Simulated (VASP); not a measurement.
# RbBi (P4/mmm) in VASP: single point with LDA

Aim: the single point of RbBi with LDA.

Program: VASP 6.6.1. These are calculated values, not measurements. Logs are shortened: lines on timing, memory, paths and dates and some standing lists are left out, and cuts for length are marked.

**1. The cell of the first run**

Symmetry: P4/mmm, No. 123, tetragonal system. Conventional cell: a = 4.685 Å, b = 4.685 Å, c = 3.859 Å, α = 90.00°, β = 90.00°, γ = 90.00°. Within 5.0 Å of Rb (site symmetry 4/mmm) lie 8 Bi at 3.83 Å and 6 Rb at 3.86 to 4.69 Å. Bi (site symmetry 4/mmm) has 8 Rb at 3.83 Å and 6 Bi at 3.86 to 4.69 Å within 5.0 Å.

**2. Single point, LDA**

INCAR reads:

```
SYSTEM = RbBi
  PREC = Accurate
  ENCUT = 500
  EDIFF = 1E-6
  ISMEAR = 0
  SIGMA = 0.1
  LREAL = .FALSE.
  LASPH = .TRUE.
  NELM = 120
  ALGO = Normal
  ISIF = 2
  LWAVE = .FALSE.
  LCHARG = .FALSE.
  GGA = CA
  NBANDS = 19
  GGA_COMPAT = .FALSE.
```

KPOINTS reads:

```
Automatic mesh
0
G
  4 4 6
  0 0 0
```

POSCAR reads:

```
RbBi
1.0
    4.6852660000      0.0000000000      0.0000000000
    0.0000000000      4.6852660000      0.0000000000
    0.0000000000      0.0000000000      3.8588810000
Rb Bi
1 1
Direct
    0.5000000000      0.5000000000      0.5000000000
    0.0000000000      0.0000000000      0.0000000000
```

Potentials or basis: VASP PAW LDA potentials, release 64 (Rb_sv, Bi_d).

Started as:

```
$ cat potpaw_LDA.64/Rb_sv/POTCAR potpaw_LDA.64/Bi_d/POTCAR > POTCAR
$ mpirun -np 1 vasp_std > vasp.out
```

OUTCAR:

```text
SYSTEM = RbBi
   PREC = Accurate
   ENCUT = 500
   EDIFF = 1E-6
   ISMEAR = 0
   LREAL = .FALSE.
   LASPH = .TRUE.
   NELM = 120
   ISIF = 2
   GGA = CA

 ion  position               nearest neighbor table
   1  0.500  0.500  0.500-   2 3.83   2 3.83   2 3.83   2 3.83   2 3.83   2 3.83   2 3.83   2 3.83

   2  0.000  0.000  0.000-   1 3.83   1 3.83   1 3.83   1 3.83   1 3.83   1 3.83   1 3.83   1 3.83

  LATTYP: Found a simple tetragonal cell.
 ALAT       =     4.6852660000
 C/A-ratio  =     0.8236204732

  Lattice vectors:

 A1 = (   4.6852660000,   0.0000000000,   0.0000000000)
 A2 = (   0.0000000000,   4.6852660000,   0.0000000000)
 A3 = (   0.0000000000,   0.0000000000,   3.8588810000)

Analysis of symmetry for initial positions (statically):
=====================================================================
 Subroutine PRICEL returns:
 Original cell was already a primitive cell.

 Routine SETGRP: Setting up the symmetry group for a
 simple tetragonal supercell.

 Subroutine GETGRP returns: Found 16 space group operations
 (whereof 16 operations were pure point group operations)
 out of a pool of 16 trial point group operations.

The static configuration has the point symmetry D_4h.

Analysis of symmetry for dynamics (positions and initial velocities):
=====================================================================
 Subroutine PRICEL returns:
 Original cell was already a primitive cell.

 Routine SETGRP: Setting up the symmetry group for a
 simple tetragonal supercell.

 Subroutine GETGRP returns: Found 16 space group operations
 (whereof 16 operations were pure point group operations)
 out of a pool of 16 trial point group operations.

The dynamic configuration has the point symmetry D_4h.

 Subroutine INISYM returns: Found 16 space group operations
 (whereof 16 operations are pure point group operations),
 and found     1 'primitive' translations

----------------------------------------------------------------------------------------

                                     Primitive cell

  volume of cell :      84.7091

  direct lattice vectors                    reciprocal lattice vectors
     4.685266000  0.000000000  0.000000000     0.213435054  0.000000000  0.000000000
     0.000000000  4.685266000  0.000000000     0.000000000  0.213435054  0.000000000
     0.000000000  0.000000000  3.858881000     0.000000000  0.000000000  0.259142482

  length of vectors
     4.685266000  4.685266000  3.858881000     0.213435054  0.213435054  0.259142482

  position of ions in fractional coordinates (direct lattice)
     0.500000000  0.500000000  0.500000000
     0.000000000  0.000000000  0.000000000

  ion indices of the primitive-cell ions
   primitive index   ion index
                 1           1
                 2           2

----------------------------------------------------------------------------------------

 KPOINTS: Automatic mesh

Automatic generation of k-mesh.
 Grid dimensions read from file:
 generate k-points for:    4    4    6

 Generating k-lattice:

  Cartesian coordinates                     Fractional coordinates (reciprocal lattice)
     0.053358763  0.000000000  0.000000000     0.250000000  0.000000000  0.000000000
     0.000000000  0.053358763  0.000000000     0.000000000  0.250000000  0.000000000
     0.000000000  0.000000000  0.043190414     0.000000000  0.000000000  0.166666667

  Length of vectors
     0.053358763  0.053358763  0.043190414

  Shift w.r.t. Gamma in fractional coordinates (k-lattice)
     0.000000000  0.000000000  0.000000000

 Subroutine IBZKPT returns following result:
 ===========================================

 Found     24 irreducible k-points:

 Following reciprocal coordinates:
            Coordinates               Weight
  0.000000  0.000000  0.000000      1.000000
  0.250000  0.000000  0.000000      4.000000
  0.500000  0.000000  0.000000      2.000000
  0.250000  0.250000  0.000000      4.000000
  0.500000  0.250000  0.000000      4.000000
  0.500000  0.500000  0.000000      1.000000
[... 16 lines left out ...]
  0.500000  0.250000  0.500000      4.000000
  0.500000  0.500000  0.500000      1.000000
   k-points           NKPTS =     24   k-points in BZ     NKDIM =     24   number of bands    NBANDS=     19
   number of dos      NEDOS =    301   number of ions     NIONS =      2
   total plane-waves  NPLWV =  36288
   dimension x,y,z NGX =    36 NGY =   36 NGZ =   28
   dimension x,y,z NGXF=    72 NGYF=   72 NGZF=   56
   ions per type =               1   1
   NGX,Y,Z   is equivalent  to a cutoff of  12.77, 12.77, 12.06 a.u.
   NGXF,Y,Z  is equivalent  to a cutoff of  25.55, 25.55, 24.13 a.u.
 SYSTEM =  RbBi
   PREC   = accura    normal or accurate (medium, high low for compatibility)
   ISTART =      0    job   : 0-new  1-cont  2-samecut
   ICHARG =      2    charge: 1-file 2-atom 10-const
   ISPIN  =      1    spin polarized calculation?
   LNONCOLLINEAR =      F non collinear calculations
   LSORBIT =      F    spin-orbit coupling
   LASPH  =      T    aspherical Exc in radial PAW
   ENCUT  =  500.0 eV  36.75 Ry    6.06 a.u.   8.54  8.54  7.04*2*pi/ulx,y,z
   NELM   =    120;   NELMIN=  2; NELMDL= -5     # of ELM steps
   EDIFF  = 0.1E-05   stopping-criterion for ELM
   LREAL  =      F    real-space projection
   EDIFFG = 0.1E-04   stopping-criterion for IOM
   NSW    =      0    number of steps for IOM
   IBRION =     -1    ionic relax: 0-MD 1-quasi-New 2-CG
   NFREE  =      0    steps in history (QN), initial steepest desc. (CG)
   ISIF   =      2    stress and relaxation
   ISYM   =      2    0-nonsym 1-usesym 2-fastsym
   POTIM  = 0.5000    time-step for ionic-motion
   TEBEG  =    0.0;   TEEND  =   0.0 temperature during run
   PSTRESS=    0.0 pullay stress
   NELECT =      24.0000    total number of electrons
   NUPDOWN=      -1.0000    fix difference up-down
   EMIN   =  10.00;   EMAX   =-10.00  energy-range for DOS
   EFERMI =   0.00;   METHOD = LEGACY
   ISMEAR =     0;   SIGMA  =   0.10  broadening in eV -4-tet -1-fermi 0-gaus
   EFERMI_NEDOS =   21; number of points for ismear=-14 and -15
   IALGO  =     38    algorithm
   IMIX   =      4    mixing-type and parameters
     AMIX     =   0.40;   BMIX     =  1.00
     AMIX_MAG =   1.60;   BMIX_MAG =  1.00
  volume/ion in A,a.u.               =      42.35       285.82
  Fermi-wavevector in a.u.,A,eV,Ry     =   1.075231  2.031893 15.730003  1.156123
  Thomas-Fermi vector in A             =   2.211082
   LORBIT       =      0    0 simple, 1 ext, 2 COOP (PROOUT), +10 PAW based schemes
   GGA     = CA    functional components
   LHFCALC =     F    Hartree Fock is set to
   AEXX    =    0.0000 exact exchange contribution
   IVDW    =     0    specifies the selected vdW correction
   LEPSILON=     F    determine dielectric tensor
   LRPA    =     F    only Hartree local field effects (RPA)
 non-spin polarized calculation
 Gauss-broadening in eV      SIGMA  =   0.10
  energy-cutoff  :      500.00
  volume of cell :       84.71
 maximum number of plane-waves:      2180
 NGX is ok and might be reduce to    36

 number of electron      23.9999988 magnetization

 Free energy of the ion-electron system (eV)
  ---------------------------------------------------
  ext. energy  EPLUGINS =         0.00000000
  ---------------------------------------------------
  free energy    TOTEN  =        -5.84300132 eV

  energy without entropy =       -5.83780258  energy(sigma->0) =       -5.84040195

 E-fermi :   2.2034     XC(G=0):  -8.5160

 val. band max:        2.1069172928   @ k =   0.5000   0.0000   0.0000
 cond. band min:       2.2467890825   @ k =   0.2500   0.2500   0.5000
 fundamental gap:      0.1398717897
 Fermi energy:         2.2033923025

 k-point     1 :       0.0000    0.0000    0.0000
  band No.  band energies     occupation
      1     -24.6472      2.00000
      2     -20.0800      2.00000
      3     -20.0214      2.00000
      4     -20.0214      2.00000
      5     -19.9340      2.00000
      6     -19.9230      2.00000
[... 11 lines left out ...]
     18      10.2406      0.00000
     19      10.2406      0.00000

 k-point     2 :       0.2500    0.0000    0.0000
  band No.  band energies     occupation
      1     -24.6447      2.00000
      2     -20.0793      2.00000
      3     -20.0220      2.00000
      4     -20.0213      2.00000
      5     -19.9349      2.00000
      6     -19.9209      2.00000
[... 11 lines left out ...]
     18       9.5644      0.00000
     19      10.3141      0.00000

 k-point     3 :       0.5000    0.0000    0.0000
  band No.  band energies     occupation
      1     -24.6421      2.00000
      2     -20.0786      2.00000
      3     -20.0227      2.00000
      4     -20.0213      2.00000
      5     -19.9358      2.00000
      6     -19.9187      2.00000
[... 11 lines left out ...]
     18       9.5763      0.00000
     19      10.2676      0.00000

 k-point     4 :       0.2500    0.2500    0.0000
  band No.  band energies     occupation
      1     -24.6424      2.00000
      2     -20.0786      2.00000
      3     -20.0220      2.00000
      4     -20.0219      2.00000
      5     -19.9353      2.00000
      6     -19.9187      2.00000
[... 11 lines left out ...]
     18       9.5153      0.00000
     19      10.4246      0.00000

 k-point     5 :       0.5000    0.2500    0.0000
  band No.  band energies     occupation
      1     -24.6401      2.00000
      2     -20.0780      2.00000
      3     -20.0226      2.00000
      4     -20.0219      2.00000
      5     -19.9357      2.00000
      6     -19.9165      2.00000
[... 11 lines left out ...]
     18       9.4871      0.00000
     19       9.5128      0.00000
[... 334 lines left out ...]
      2     -20.0373      2.00000
      3     -20.0366      2.00000
      4     -20.0239      2.00000
      5     -19.9340      2.00000
      6     -19.9172      2.00000
[... 11 lines left out ...]
     18       9.9500      0.00000
     19      10.2742      0.00000

 k-point    22 :       0.2500    0.2500    0.5000
  band No.  band energies     occupation
      1     -24.5992      2.00000
      2     -20.0377      2.00000
      3     -20.0369      2.00000
      4     -20.0239      2.00000
      5     -19.9342      2.00000
      6     -19.9173      2.00000
[... 11 lines left out ...]
     18       9.4899      0.00000
     19       9.5754      0.00000

 k-point    23 :       0.5000    0.2500    0.5000
  band No.  band energies     occupation
      1     -24.5971      2.00000
      2     -20.0379      2.00000
      3     -20.0376      2.00000
      4     -20.0231      2.00000
      5     -19.9350      2.00000
      6     -19.9152      2.00000
[... 11 lines left out ...]
     18      10.2697      0.00000
     19      10.5463      0.00000

 k-point    24 :       0.5000    0.5000    0.5000
  band No.  band energies     occupation
      1     -24.5949      2.00000
      2     -20.0386      2.00000
      3     -20.0386      2.00000
      4     -20.0224      2.00000
      5     -19.9360      2.00000
      6     -19.9131      2.00000
[... 11 lines left out ...]
     18      10.2730      0.00000
     19      10.2730      0.00000

------------------------ aborting loop because EDIFF is reached ----------------------------------------

  FORCE on cell =-STRESS in cart. coord.  units (eV):
  Direction    XX          YY          ZZ          XY          YZ          ZX
  --------------------------------------------------------------------------------------
  -------------------------------------------------------------------------------------
  Total       -1.1091283     -1.1091283     -2.1681467      0.0000000     -0.0000000      0.0000000
  in kB      -20.9779218    -20.9779218    -41.0080724      0.0000000     -0.0000000      0.0000000
  external PRESSURE =     -27.6546386 kB  Pullay stress =       0.0000000 kB

 VOLUME and BASIS-vectors are now :
 -----------------------------------------------------------------------------
  energy-cutoff  :      500.00
  volume of cell :       84.71
      direct lattice vectors                 reciprocal lattice vectors
     4.685266000  0.000000000  0.000000000     0.213435054  0.000000000  0.000000000
     0.000000000  4.685266000  0.000000000     0.000000000  0.213435054  0.000000000
     0.000000000  0.000000000  3.858881000     0.000000000  0.000000000  0.259142482

 POSITION                                       TOTAL-FORCE (eV/Angst)
 -----------------------------------------------------------------------------------
      2.34263      2.34263      1.92944         0.000000      0.000000      0.000000
      0.00000      0.00000      0.00000         0.000000      0.000000      0.000000
 -----------------------------------------------------------------------------------
    total drift:                                0.000000      0.000000      0.000000

  FREE ENERGIE OF THE ION-ELECTRON SYSTEM (eV)
  ---------------------------------------------------
  free  energy   TOTEN  =        -5.8430013157 eV

  energy  without entropy=       -5.8378025838  energy(sigma->0) =       -5.84040195
```

Wall time 16 s (1 thread of Intel Xeon (Emerald Rapids), shared host); peak memory 0.17 GiB.

Results:

| Item | Value |
| --- | --- |
| Free energy | -5.8430 eV |
| Pressure | -2.8 GPa |
| Band gap on the k mesh | zero (bands 12 and 13 overlap by 1.66 eV) |

Stress tensor (GPa, compression positive):
```
-2.10  0.00  0.00
 0.00 -2.10  0.00
 0.00  0.00 -4.10
```

Caveat: spin-orbit coupling is left out, which moves the levels of the heavy elements.

The gap in the log of VASP goes by the Fermi energy; the results here count the filled bands.